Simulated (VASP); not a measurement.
# Si10GeO24 (a cell with a defect) in VASP: a series of runs, part 2 of 2

VASP 6.6.1. Earlier steps stand in the parts before.

## (3) Single point, LDA

INCAR reads:

```
SYSTEM = Si10GeO24
PREC = Accurate
ENCUT = 520
EDIFF = 1E-6
ISMEAR = -1
SIGMA = 0.02
LREAL = Auto
LASPH = .TRUE.
NELM = 60
ALGO = Normal
ISIF = 2
LWAVE = .FALSE.
LCHARG = .TRUE.
GGA = CA
LELF = .TRUE.
LVHAR = .TRUE.
NELECT = 200.0
NBANDS = 122
```

KPOINTS reads:

```
Automatic mesh
0
G
  2 2 2
  0 0 0
```

POSCAR reads:

```
Si10GeO24
1.0
   -2.4561950000      4.2542550000      5.4038500000
    4.9123900000      0.0000000000      5.4038500000
    4.9123900000      8.5085090000      0.0000000000
Si Ge O
10 1 24
Direct
    0.0988750001      0.5809867651      0.9569791295
    0.1044320929      0.5790176698      0.4506281003
    0.3992166636      0.9366344425      0.5265246253
   -0.0089932737      0.0092475369      0.7554681648
    0.5984862287      0.0182459160      0.1879473794
    0.8954000068      0.4379208663      0.2933459956
    0.4985385546      0.5037133583      0.5256075843
    0.5793429473      0.0665141731      0.7015865376
    0.9096267543      0.4404710463      0.7878175638
    0.5153568638      0.4939457630      0.0289886848
    0.0050817810      1.0183035831      0.2435009245
    0.3210422169      0.5179740400      0.9741968356
    0.9387598980      0.5321508415      0.1158999785
    0.8875638666      0.2066175041      0.3429099014
    0.1699181754      0.1167515138      0.0905244095
    0.5792130397      0.9145323455      0.0749353417
    0.5765988818      0.2559875150      0.1097556957
    0.3220477998      0.4679262002      0.4808568149
    0.9399554164      0.5459442662      0.6109846002
    0.9276561965      0.2063506690      0.8150093028
    0.1733013855      0.0372348063      0.6057145517
    0.5665739589      1.0063453486      0.5576235393
    0.5650021799      0.3088838458      0.6509940403
    0.8170893440      0.9332947340      0.2249882527
    0.4297116263     -0.0030952325      0.3485687287
    0.4207795919      0.6969362958      0.5925408690
    0.6821783897      0.5499779433      0.3823861707
    0.0665776327      0.4702890457      0.3479702229
    0.0926223310      0.8126648253      0.3815649704
    0.8107857989      0.9782129705      0.7126688661
    0.4053375953     -0.0103889938      0.8331775295
    0.4923942261      0.6055749996      0.1496454199
    0.6908850256      0.5379068542      0.8755151961
    0.0767034047      0.4765680592      0.8433708135
    0.0502213236      0.8187419156      0.8856108259
```

Potentials or basis: VASP PAW LDA potentials, release 64 (Si, Ge_d, O).

Started as:

```
$ cat potpaw_LDA.64/Si/POTCAR potpaw_LDA.64/Ge_d/POTCAR potpaw_LDA.64/O/POTCAR > POTCAR
$ mpirun -np 1 vasp_std > vasp.out
```

OUTCAR:

```text
SYSTEM = Si10GeO24
   PREC = Accurate
   ENCUT = 520
   EDIFF = 1E-6
   ISMEAR = -1
   LREAL = Auto
   LASPH = .TRUE.
   NELM = 60
   ISIF = 2
   GGA = CA
   NELECT = 200.0

 ion  position               nearest neighbor table
   1  0.099  0.581  0.957-  12 1.59  35 1.61  13 1.61  34 1.62   9 3.05   6 3.10   4 3.10
   2  0.104  0.579  0.451-  29 1.60  28 1.61  18 1.61  19 1.63   7 3.04   6 3.07   9 3.09
   3  0.399  0.937  0.527-  25 1.61  22 1.61  21 1.62  26 1.62   8 3.00   7 3.01   4 3.08   5 3.08

   4  0.991  0.009  0.755-  35 1.60  20 1.61  30 1.61  21 1.62   3 3.08   8 3.10   1 3.10   9 3.12

   5  0.598  0.018  0.188-  16 1.60  17 1.62  24 1.63  25 1.64   3 3.08
   6  0.895  0.438  0.293-  13 1.60  14 1.61  27 1.61  28 1.62   7 3.04   2 3.07   1 3.10
   7  0.499  0.504  0.526-  23 1.60  27 1.61  18 1.61  26 1.61   3 3.01   6 3.04   2 3.04   8 3.05

   8  0.579  0.067  0.702-  31 1.57  30 1.63  23 1.65  22 1.65   3 3.00   7 3.05   4 3.10
   9  0.910  0.440  0.788-  33 1.60  20 1.61  34 1.61  19 1.62   1 3.05  10 3.06   2 3.09   4 3.12

  10  0.515  0.494  0.029-  32 1.59  12 1.62  33 1.63  17 1.63   9 3.06
  11  0.005  0.018  0.244-  15 1.68  24 1.76  29 1.76  14 1.78
[... 268 lines left out ...]
      1     -22.3989      2.00000
      2     -22.3661      2.00000
      3     -22.3014      2.00000
      4     -22.1037      2.00000
      5     -22.0793      2.00000
      6     -18.9764      2.00000
[... 909 lines left out ...]
    111       9.2898      0.00000
    112       9.4197      0.00000
 [bands above 112 left out]

------------------------ aborting loop because EDIFF is reached ----------------------------------------

  FORCE on cell =-STRESS in cart. coord.  units (eV):
  Direction    XX          YY          ZZ          XY          YZ          ZX
  --------------------------------------------------------------------------------------
  -------------------------------------------------------------------------------------
  Total       14.9202725     14.3461285      8.8550492     -2.4033636     -1.3325099     -0.9594189
  in kB       52.9185266     50.8821794     31.4066754     -8.5241380     -4.7260838     -3.4028221
  external PRESSURE =      45.0691271 kB  Pullay stress =       0.0000000 kB

 VOLUME and BASIS-vectors are now :
 -----------------------------------------------------------------------------
  energy-cutoff  :      520.00
  volume of cell :      451.73
      direct lattice vectors                 reciprocal lattice vectors
    -2.456195000  4.254255000  5.403850000    -0.101783447  0.058764701  0.092526622
     4.912390000  0.000000000  5.403850000     0.101783447 -0.058764701  0.092526627
     4.912390000  8.508509000  0.000000000     0.050891729  0.088147051 -0.046263316

 POSITION                                       TOTAL-FORCE (eV/Angst)
 -----------------------------------------------------------------------------------
      7.31223      8.56310      3.67387        -0.008527     -0.001054      0.004584
      4.80152      4.27845      3.69326        -0.026515      0.009124     -0.010143
      6.20705      6.17831      7.21874         0.024277     -0.023623     -0.014946
      1.32248     10.64390      5.40522         0.018523      0.025970      0.005604
     -0.45710      4.14527      3.33273         0.050305      0.017908      0.006067
      1.39299      6.30520      7.20507         0.031058     -0.038995      0.034612
[... 27 lines left out ...]
      6.29566      7.50214      2.98980        -0.011683     -0.006514      0.012974
      8.24909      7.74888      4.69575        -0.005052      0.002669     -0.000137
 -----------------------------------------------------------------------------------
    total drift:                                0.010667     -0.014813      0.003078

  FREE ENERGIE OF THE ION-ELECTRON SYSTEM (eV)
  ---------------------------------------------------
  free  energy   TOTEN  =      -280.7550339885 eV

  energy  without entropy=     -280.7231339068  energy(sigma->0) =     -280.73908395
```

stdout:

```text
POSCAR found type information on POSCAR SiGeO
 POSCAR found :  3 types and      35 ions
 scaLAPACK will be used
 LDA part: xc-table for (Slater(with rela. corr.)+CA(PZ))
 , standard interpolation
 POSCAR, INCAR and KPOINTS ok, starting setup
 FFT: planning ... GRIDC
 FFT: planning ... GRID_SOFT
 FFT: planning ... GRID
 WAVECAR not read
 entering main loop
 the old and the new charge density differ
 old charge density:   198.00000 new  200.00000
    0.490E+01
```

Run time: 31 min. Hardware: 1 thread of Intel Xeon Platinum 8375C at 2.90GHz (Ice Lake), shared host; peak memory 0.56 GiB.

Results:

```
Free energy   : -280.7550 eV
Largest force : 0.273 eV/Å
```

Forces in eV/Å, atoms in the order of the input:
```
Si  -0.009 -0.001  0.005
Si  -0.027  0.009 -0.010
Si   0.024 -0.024 -0.015
Si   0.019  0.026  0.006
Si   0.050  0.018  0.006
Si   0.031 -0.039  0.035
Si   0.010  0.004  0.000
Si  -0.061  0.010  0.120
Si  -0.004 -0.009 -0.004
Si  -0.059 -0.086 -0.016
Ge   0.019  0.064 -0.101
O   -0.009  0.026  0.009
O    0.002  0.002 -0.008
O    0.026  0.032 -0.036
O   -0.095 -0.100  0.236
O   -0.099 -0.096 -0.067
O   -0.001  0.003 -0.003
O   -0.010  0.006 -0.010
O    0.000 -0.012  0.004
O    0.001 -0.001 -0.007
O    0.003 -0.010  0.007
O   -0.012  0.011  0.030
O   -0.016  0.037 -0.011
O   -0.020 -0.012 -0.069
O   -0.004 -0.032  0.005
O    0.015  0.014 -0.006
O    0.015  0.000  0.013
O   -0.017  0.005 -0.004
O    0.007  0.047  0.009
O   -0.003 -0.021 -0.015
O    0.080  0.036 -0.167
O    0.129  0.095  0.060
O    0.029  0.001 -0.008
O   -0.012 -0.007  0.013
O   -0.005  0.003  0.000
```

Caveat: the k points lie up to 0.47 Å⁻¹ apart; the cell carries a net charge on a neutralising background, which shifts energy and pressure; the cell is charged against a uniform background, so pressure and absolute levels hang on convention.
